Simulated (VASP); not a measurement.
# Ge7P (P-6m2) in VASP: further runs

Runs on Ge7P. Level: PBE. Tasks: single point.

Program: VASP 6.6.1. These are calculated values, not measurements. Logs are shortened: lines on timing, memory, paths and dates and some standing lists are left out, and cuts for length are marked.

## (1) The cell of the first run

The structure is hexagonal, space group P-6m2 (No. 187). Conventional cell: a = 6.453 Å, b = 6.453 Å, c = 4.210 Å, α = 90.00°, β = 90.00°, γ = 120.00°. Ge (site symmetry mm2) has 10 Ge at 2.82 to 3.43 Å and 2 P at 3.23 Å within 3.7 Å. Within 3.6 Å of Ge (site symmetry mm2) lie 2 P at 2.74 Å and 10 Ge at 2.82 to 3.42 Å. Within 3.8 Å of Ge (site symmetry -6m2) lie 12 Ge at 2.89 to 3.23 Å. P (site symmetry -6m2) has 12 Ge at 2.74 to 3.23 Å within 3.6 Å.

The cell was generated, and may not be a known phase.

## (2) Single point, PBE

The input, INCAR:

```
SYSTEM = Ge7P
ALGO = Normal
EDIFF = 1E-6
ENCUT = 500
GGA = PE
GGA_COMPAT = .FALSE.
ISIF = 2
ISMEAR = 0
LASPH = .TRUE.
LCHARG = .FALSE.
LREAL = .FALSE.
LWAVE = .FALSE.
NBANDS = 62
NELM = 120
PREC = Accurate
SIGMA = 0.2
```

The input, KPOINTS:

```
k-points
0
G
  3 3 3
  0 0 0
```

The input, POSCAR:

```
Ge7P
1.0
    6.4529117710      0.0000000000      0.0000000000
   -3.2264558855      5.5883855221      0.0000000000
    0.0000000000      0.0000000000      4.2100712216
Ge P
7 1
Direct
    0.5106792710      1.0213585419      0.0000000000
    0.5106792710      0.4893207290      0.0000000000
   -0.0213585419      0.4893207290      0.0000000000
    0.3134693770      0.1567346885      0.5000000000
    0.8432653115      0.1567346885      0.5000000000
    0.8432653115      0.6865306230      0.5000000000
    0.3333333333      0.6666666667      0.5000000000
    0.0000000000      0.0000000000      0.0000000000
```

Potentials or basis: VASP PAW PBE potentials, release 64 (Ge_d, P).

Launch:

```bash
$ cat potpaw_PBE.64/Ge_d/POTCAR potpaw_PBE.64/P/POTCAR > POTCAR
$ mpirun -np 1 vasp_std > vasp.out
```

OUTCAR:

```text
SYSTEM = Ge7P
   EDIFF = 1E-6
   ENCUT = 500
   GGA = PE
   ISIF = 2
   ISMEAR = 0
   LASPH = .TRUE.
   LREAL = .FALSE.
   NELM = 120
   PREC = Accurate

 ion  position               nearest neighbor table
   1  0.511  0.021  0.000-   5 2.82   5 2.82   4 2.82   4 2.82   7 2.89   7 2.89
   2  0.511  0.489  0.000-   6 2.82   6 2.82   4 2.82   4 2.82   7 2.89   7 2.89
   3  0.979  0.489  0.000-   5 2.82   5 2.82   6 2.82   6 2.82   7 2.89   7 2.89
   4  0.313  0.157  0.500-   8 2.74   8 2.74   2 2.82   2 2.82   1 2.82   1 2.82
   5  0.843  0.157  0.500-   8 2.74   8 2.74   1 2.82   1 2.82   3 2.82   3 2.82
   6  0.843  0.687  0.500-   8 2.74   8 2.74   2 2.82   2 2.82   3 2.82   3 2.82
   7  0.333  0.667  0.500-   3 2.89   3 2.89   1 2.89   1 2.89   2 2.89   2 2.89
   8  0.000  0.000  0.000-   4 2.74   4 2.74   5 2.74   5 2.74   6 2.74   6 2.74

  LATTYP: Found a hexagonal cell.
 ALAT       =     6.4529117710
 C/A-ratio  =     0.6524296893

  Lattice vectors:

 A1 = (   6.4529117710,   0.0000000000,   0.0000000000)
 A2 = (  -3.2264558855,   5.5883855221,   0.0000000000)
 A3 = (   0.0000000000,   0.0000000000,   4.2100712216)

Analysis of symmetry for initial positions (statically):
=====================================================================
 Subroutine PRICEL returns:
 Original cell was already a primitive cell.

 Routine SETGRP: Setting up the symmetry group for a
 hexagonal supercell.

 Subroutine GETGRP returns: Found 12 space group operations
 (whereof 12 operations were pure point group operations)
 out of a pool of 24 trial point group operations.

The static configuration has the point symmetry D_3h.

Analysis of symmetry for dynamics (positions and initial velocities):
=====================================================================
 Subroutine PRICEL returns:
 Original cell was already a primitive cell.

 Routine SETGRP: Setting up the symmetry group for a
 hexagonal supercell.

 Subroutine GETGRP returns: Found 12 space group operations
 (whereof 12 operations were pure point group operations)
 out of a pool of 24 trial point group operations.

The dynamic configuration has the point symmetry D_3h.

 Subroutine INISYM returns: Found 12 space group operations
 (whereof 12 operations are pure point group operations),
 and found     1 'primitive' translations

----------------------------------------------------------------------------------------

                                     Primitive cell

  volume of cell :     151.8209

  direct lattice vectors                    reciprocal lattice vectors
     6.452911771  0.000000000  0.000000000     0.154968801  0.089471279  0.000000000
    -3.226455886  5.588385522  0.000000000     0.000000000  0.178942558  0.000000000
     0.000000000  0.000000000  4.210071222     0.000000000  0.000000000  0.237525673

  length of vectors
     6.452911771  6.452911771  4.210071222     0.178942558  0.178942558  0.237525673

  position of ions in fractional coordinates (direct lattice)
     0.510679271  0.021358542  0.000000000
     0.510679271  0.489320729  0.000000000
     0.978641458  0.489320729  0.000000000
     0.313469377  0.156734689  0.500000000
     0.843265311  0.156734689  0.500000000
     0.843265311  0.686530623  0.500000000
     0.333333333  0.666666667  0.500000000
     0.000000000  0.000000000  0.000000000

  ion indices of the primitive-cell ions
   primitive index   ion index
                 1           1
                 2           2
                 3           3
                 4           4
                 5           5
                 6           6
                 7           7
                 8           8

----------------------------------------------------------------------------------------

 KPOINTS: k-points

Automatic generation of k-mesh.
 Grid dimensions read from file:
 generate k-points for:    3    3    3

 Generating k-lattice:

  Cartesian coordinates                     Fractional coordinates (reciprocal lattice)
     0.051656267  0.029823760  0.000000000     0.333333333  0.000000000  0.000000000
     0.000000000  0.059647519  0.000000000     0.000000000  0.333333333  0.000000000
     0.000000000  0.000000000  0.079175224     0.000000000  0.000000000  0.333333333

  Length of vectors
     0.059647519  0.059647519  0.079175224

  Shift w.r.t. Gamma in fractional coordinates (k-lattice)
     0.000000000  0.000000000  0.000000000

 Subroutine IBZKPT returns following result:
 ===========================================

 Found      6 irreducible k-points:

 Following reciprocal coordinates:
            Coordinates               Weight
  0.000000  0.000000  0.000000      1.000000
  0.333333 -0.000000  0.000000      6.000000
  0.333333  0.333333  0.000000      2.000000
  0.000000  0.000000  0.333333      2.000000
  0.333333 -0.000000  0.333333     12.000000
  0.333333  0.333333  0.333333      4.000000
   k-points           NKPTS =      6   k-points in BZ     NKDIM =      6   number of bands    NBANDS=     62
   number of dos      NEDOS =    301   number of ions     NIONS =      8
   total plane-waves  NPLWV =  73728
   dimension x,y,z NGX =    48 NGY =   48 NGZ =   32
   dimension x,y,z NGXF=    96 NGYF=   96 NGZF=   64
   ions per type =               7   1
   NGX,Y,Z   is equivalent  to a cutoff of  12.37, 12.37, 12.64 a.u.
   NGXF,Y,Z  is equivalent  to a cutoff of  24.73, 24.73, 25.27 a.u.
 SYSTEM =  Ge7P
   PREC   = accura    normal or accurate (medium, high low for compatibility)
   ISTART =      0    job   : 0-new  1-cont  2-samecut
   ICHARG =      2    charge: 1-file 2-atom 10-const
   ISPIN  =      1    spin polarized calculation?
   LNONCOLLINEAR =      F non collinear calculations
   LSORBIT =      F    spin-orbit coupling
   LASPH  =      T    aspherical Exc in radial PAW
   ENCUT  =  500.0 eV  36.75 Ry    6.06 a.u.  11.77 11.77  7.68*2*pi/ulx,y,z
   NELM   =    120;   NELMIN=  2; NELMDL= -5     # of ELM steps
   EDIFF  = 0.1E-05   stopping-criterion for ELM
   LREAL  =      F    real-space projection
   EDIFFG = 0.1E-04   stopping-criterion for IOM
   NSW    =      0    number of steps for IOM
   IBRION =     -1    ionic relax: 0-MD 1-quasi-New 2-CG
   NFREE  =      0    steps in history (QN), initial steepest desc. (CG)
   ISIF   =      2    stress and relaxation
   ISYM   =      2    0-nonsym 1-usesym 2-fastsym
   POTIM  = 0.5000    time-step for ionic-motion
   TEBEG  =    0.0;   TEEND  =   0.0 temperature during run
   PSTRESS=    0.0 pullay stress
   NELECT =     103.0000    total number of electrons
   NUPDOWN=      -1.0000    fix difference up-down
   EMIN   =  10.00;   EMAX   =-10.00  energy-range for DOS
   EFERMI =   0.00;   METHOD = LEGACY
   ISMEAR =     0;   SIGMA  =   0.20  broadening in eV -4-tet -1-fermi 0-gaus
   EFERMI_NEDOS =   21; number of points for ismear=-14 and -15
   IALGO  =     38    algorithm
   IMIX   =      4    mixing-type and parameters
     AMIX     =   0.40;   BMIX     =  1.00
     AMIX_MAG =   1.60;   BMIX_MAG =  1.00
  volume/ion in A,a.u.               =      18.98       128.07
  Fermi-wavevector in a.u.,A,eV,Ry     =   1.438501  2.718372 28.154320  2.069284
  Thomas-Fermi vector in A             =   2.557460
   LORBIT       =      0    0 simple, 1 ext, 2 COOP (PROOUT), +10 PAW based schemes
   GGA     = PE    functional components
   LHFCALC =     F    Hartree Fock is set to
   AEXX    =    0.0000 exact exchange contribution
   IVDW    =     0    specifies the selected vdW correction
   LEPSILON=     F    determine dielectric tensor
   LRPA    =     F    only Hartree local field effects (RPA)
 non-spin polarized calculation
 Gauss-broadening in eV      SIGMA  =   0.20
  energy-cutoff  :      500.00
  volume of cell :      151.82
 maximum number of plane-waves:      3886
 NGX is ok and might be reduce to    48

 number of electron     103.0000011 magnetization

 Free energy of the ion-electron system (eV)
  ---------------------------------------------------
  ext. energy  EPLUGINS =         0.00000000
  ---------------------------------------------------
  free energy    TOTEN  =       -34.35378353 eV

  energy without entropy =      -34.29163821  energy(sigma->0) =      -34.32271087

 E-fermi :   6.7783     XC(G=0): -11.1161

 val. band max:        6.6599745101   @ k =   0.3333   0.3333   0.3333
 cond. band min:       6.8286293102   @ k =   0.3333   0.3333   0.3333
 fundamental gap:      0.1686548002
 Fermi energy:         6.7783062534

 k-point     1 :       0.0000    0.0000    0.0000
  band No.  band energies     occupation
      1     -18.1524      2.00000
      2     -18.1524      2.00000
      3     -18.1511      2.00000
      4     -18.1487      2.00000
      5     -18.1426      2.00000
      6     -18.1426      2.00000
[... 54 lines left out ...]
     61      10.2253      0.00000
     62      11.4195      0.00000

 k-point     2 :       0.3333   -0.0000    0.0000
  band No.  band energies     occupation
      1     -18.1580      2.00000
      2     -18.1450      2.00000
      3     -18.1450      2.00000
      4     -18.1386      2.00000
      5     -18.1360      2.00000
      6     -18.1360      2.00000
[... 54 lines left out ...]
     61      10.7479      0.00000
     62      11.1028      0.00000

 k-point     3 :       0.3333    0.3333    0.0000
  band No.  band energies     occupation
      1     -18.1623      2.00000
      2     -18.1395      2.00000
      3     -18.1379      2.00000
      4     -18.1368      2.00000
      5     -18.1303      2.00000
      6     -18.1266      2.00000
[... 54 lines left out ...]
     61      11.5687      0.00000
     62      11.7095      0.00000

 k-point     4 :       0.0000    0.0000    0.3333
  band No.  band energies     occupation
      1     -18.1349      2.00000
      2     -18.1349      2.00000
      3     -18.1345      2.00000
      4     -18.1345      2.00000
      5     -18.1316      2.00000
      6     -18.1283      2.00000
[... 54 lines left out ...]
     61      11.2480      0.00000
     62      11.3808      0.00000

 k-point     5 :       0.3333   -0.0000    0.3333
  band No.  band energies     occupation
      1     -18.1431      2.00000
      2     -18.1352      2.00000
      3     -18.1316      2.00000
      4     -18.1273      2.00000
      5     -18.1251      2.00000
      6     -18.1213      2.00000
[... 54 lines left out ...]
     61      11.1693      0.00000
     62      11.8060      0.00000

 k-point     6 :       0.3333    0.3333    0.3333
  band No.  band energies     occupation
      1     -18.1429      2.00000
      2     -18.1310      2.00000
      3     -18.1303      2.00000
      4     -18.1300      2.00000
      5     -18.1297      2.00000
      6     -18.1213      2.00000
[... 54 lines left out ...]
     61      10.2584      0.00000
     62      10.8556      0.00000

------------------------ aborting loop because EDIFF is reached ----------------------------------------

  FORCE on cell =-STRESS in cart. coord.  units (eV):
  Direction    XX          YY          ZZ          XY          YZ          ZX
  --------------------------------------------------------------------------------------
  -------------------------------------------------------------------------------------
  Total       -0.3875289     -0.3875289     -0.1769436      0.0000000      0.0000000      0.0000000
  in kB       -4.0896213     -4.0896213     -1.8672989      0.0000000      0.0000000      0.0000000
  external PRESSURE =      -3.3488472 kB  Pullay stress =       0.0000000 kB

 VOLUME and BASIS-vectors are now :
 -----------------------------------------------------------------------------
  energy-cutoff  :      500.00
  volume of cell :      151.82
      direct lattice vectors                 reciprocal lattice vectors
     6.452911771  0.000000000  0.000000000     0.154968801  0.089471279  0.000000000
    -3.226455886  5.588385522  0.000000000     0.000000000  0.178942558  0.000000000
     0.000000000  0.000000000  4.210071222     0.000000000  0.000000000  0.237525673

 POSITION                                       TOTAL-FORCE (eV/Angst)
 -----------------------------------------------------------------------------------
      3.22646      0.11936      0.00000         0.000000     -0.011110      0.000000
      1.71660      2.73451      0.00000        -0.009622      0.005555     -0.000000
      4.73632      2.73451      0.00000         0.009622      0.005555     -0.000000
      1.51709      0.87589      2.10504         0.000065      0.000037     -0.000000
      4.93582      0.87589      2.10504        -0.000065      0.000037     -0.000000
      3.22646      3.83660      2.10504         0.000000     -0.000075      0.000000
     -0.00000      3.72559      2.10504         0.000000     -0.000000     -0.000000
      0.00000      0.00000      0.00000         0.000000     -0.000000     -0.000000
 -----------------------------------------------------------------------------------
    total drift:                                0.000000     -0.000000     -0.000000

  FREE ENERGIE OF THE ION-ELECTRON SYSTEM (eV)
  ---------------------------------------------------
  free  energy   TOTEN  =       -34.3537835284 eV

  energy  without entropy=      -34.2916382142  energy(sigma->0) =      -34.32271087
```

Wall time 63 s (1 thread of Intel Xeon 8481C, shared host); peak memory 0.26 GiB.

Results:

```
Free energy            : -34.3538 eV
Pressure               : -0.3 GPa
Largest force          : 0.011 eV/Å
Band gap on the k mesh : zero (an odd number of electrons rules out a gap without spin polarisation)
```

Forces on the atoms (eV/Å):
```
Ge   0.000 -0.011  0.000
Ge  -0.010  0.006  0.000
Ge   0.010  0.006  0.000
Ge   0.000  0.000  0.000
Ge   0.000  0.000  0.000
Ge   0.000  0.000  0.000
Ge   0.000  0.000  0.000
P    0.000  0.000  0.000
```

Stress tensor (GPa, compression positive):
```
-0.41  0.00  0.00
 0.00 -0.41  0.00
 0.00  0.00 -0.19
```

Caveat: the k points lie up to 0.50 Å⁻¹ apart, too coarse for converged energies and pressures of a metal; an odd number of electrons without spin polarisation forces a metal; a magnetic or distorted state may lie lower.

## (3) Single point, PBE

The input, INCAR:

```
SYSTEM = Ge7P
PREC = Accurate ; ENCUT = 500
EDIFF = 1E-6 ; ISMEAR = 0
SIGMA = 0.2 ; LREAL = .False.
LASPH = .True. ; NELM = 120
ALGO = Normal ; ISIF = 2
LWAVE = .False. ; LCHARG = .True.
GGA = PE ; LELF = .True.
LVHAR = .True. ; NBANDS = 62
GGA_COMPAT = .False.
```

The input, KPOINTS:

```
regular mesh
0
Gamma
  3 3 3
  0 0 0
```

The input, POSCAR:

```
Ge7P
1.0
    6.4450634913      0.0000000000      0.0000000000
   -3.2225317457      5.5815887125      0.0000000000
    0.0000000000      0.0000000000      4.2151655500
Ge P
7 1
Direct
    1.0220515403      0.5110257701      0.5000000000
    0.4889742299      0.5110257701      0.5000000000
    0.4889742299     -0.0220515403      0.5000000000
    0.1565968987      0.3131937974      0.0000000000
    0.1565968987      0.8434031013      0.0000000000
    0.6868062026      0.8434031013      0.0000000000
    0.6666666667      0.3333333333      0.0000000000
    0.0000000000      0.0000000000      0.5000000000
```

Potentials or basis: VASP PAW PBE potentials, release 64 (Ge_d, P).

Launch:

```bash
$ cat potpaw_PBE.64/Ge_d/POTCAR potpaw_PBE.64/P/POTCAR > POTCAR
$ mpirun -np 1 vasp_std > vasp.out
```

It took 68 s on 1 thread of Intel Xeon 8481C, shared host; peak memory 0.26 GiB.

The run converged. Its results:

| Quantity | Value |
| --- | --- |
| Free energy | -34.3537 eV |
| Pressure | -0.3 GPa |
| Largest force | 0.023 eV/Å |
| Band gap on the k mesh | zero (an odd number of electrons rules out a gap without spin polarisation) |

Forces in eV/Å, atoms in the order of the input:
```
Ge  -0.020 -0.011  0.000
Ge   0.020 -0.011  0.000
Ge   0.000  0.023  0.000
Ge   0.000  0.014  0.000
Ge   0.012 -0.007  0.000
Ge  -0.012 -0.007  0.000
Ge   0.000  0.000  0.000
P    0.000  0.000  0.000
```

Stress tensor (GPa, compression positive):
```
-0.22  0.00  0.00
 0.00 -0.22  0.00
 0.00  0.00 -0.36
```

Levels at points of the mesh, in eV from the Fermi level:
```
           k point  band 50  band 51  band 52  band 53  band 54  band 55
(0.00, 0.00, 0.00)    -0.79    -0.36    -0.36     0.19     0.51     0.51
```

Caveat: the k points lie up to 0.50 Å⁻¹ apart, too coarse for converged energies and pressures of a metal; an odd number of electrons without spin polarisation forces a metal; a magnetic or distorted state may lie lower.

The gap in the log of VASP goes by the Fermi energy; the results here count the filled bands.